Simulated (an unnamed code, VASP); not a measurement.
## One calculation of MoS2, two programs

File INCAR:

```
SYSTEM = MoS2
  ALGO = Normal
  EDIFF = 1E-7
  ENCUT = 520
  GGA = PS
  GGA_COMPAT = .FALSE.
  ISIF = 2
  ISMEAR = 0
  LASPH = .TRUE.
  LCHARG = .FALSE.
  LMAXMIX = 4
  LORBIT = 11
  LORBMOM = .TRUE.
  LREAL = .FALSE.
  LSORBIT = .TRUE.
  LWAVE = .FALSE.
  MAGMOM = 0 0 0 0 0 0 0 0 0
  NBANDS = 39
  NELM = 150
  PREC = Accurate
  SIGMA = 0.01
```

KPOINTS

```
k-points
0
G
  8 8 8
  0 0 0
```

Contents of POSCAR:

```
MoS2
1.0
    1.5715694880      0.9073460670      6.2807513983
   -1.5715694880      0.9073460670      6.2807513983
    0.0000000000     -1.8146921340      6.2807513983
Mo S
1 2
Direct
    0.0001015293      0.0001015293      0.0001015293
    0.2507582619      0.2507582619      0.2507582619
    0.4161402089      0.4161402089      0.4161402089
```

Input for the unnamed code:

```yaml
crystal:
  lattice:
    - [1.57156948805, 0.90734606698, 6.28075139833]
    - [-1.57156948805, 0.90734606698, 6.28075139833]
    - [0.0, -1.81469213395, 6.28075139833]
  atoms:
    - { symbol: Mo, position: [0.000101529263, 0.000101529263, 0.000101529263] }
    - { symbol: S, position: [0.250758261883, 0.250758261883, 0.250758261883] }
    - { symbol: S, position: [0.416140208854, 0.416140208854, 0.416140208854] }
kpoints:
  mp_grid: { grid: [8, 8, 8] }
scf:
  occupations: { method: fixed }
hamiltonian:
  xc: pbesol
  pseudopotentials: { kind: all_electron, lapw: { basis_error: 0.001 } }
magnetization:
  noncollinear: true
  spin_orbit: true
output:
  forces: true
  stress: true
  eigenvalues: true
  eigenstates:
    nscf_kmesh: { grid: [10, 10, 10] }
    de_dk: true
    e_range: [-9, 11.02347363605]
  optics:
    e_range: [0, 25]
    de: 0.2
    sigma: 0.1
    bands: { spectra_wanted_up_to: 25 }
    nscf_kmesh: { grid: [10, 10, 10] }
checkpoint:
  write: ck
  write_wavefunctions: false
```

Alike in both runs: task single point; functional PBEsol; k mesh 8 × 8 × 8; non-collinear spin, spin-orbit coupling.

```csv
,VASP,unnamed code
version,VASP 6.6.1,unnamed code
potentials or method,"VASP PAW PBE potentials, release 64 (Mo_sv, S), cutoff 520 eV",all-electron LAPW
occupations,"gaussian, width 0.01 eV",fixed
```

|  | VASP | unnamed code | unnamed code less VASP |
| --- | --- | --- | --- |
| pressure (GPa) | 0.0 | 0.0 | +0.02 |

VASP's potentials were made for PBE, not for PBEsol. The unnamed code ran all-electron here, and VASP with PAW potentials. The unnamed code's warnings: optics gap not shown off mesh.

How long it took:

- unnamed code: 6.8 min of wall time on 2 threads of an Intel Xeon Platinum 8259CL (Skylake/Cascade Lake), started by `dft run input.yaml --threads 2 --pin off --max-ram 6144MiB --backend cpu --events-out ev --progress --plain --runs-dir out`.

Each run was timed once on a shared host, so it is rough. A time includes anything else that the run computed. The unnamed code was a development build.
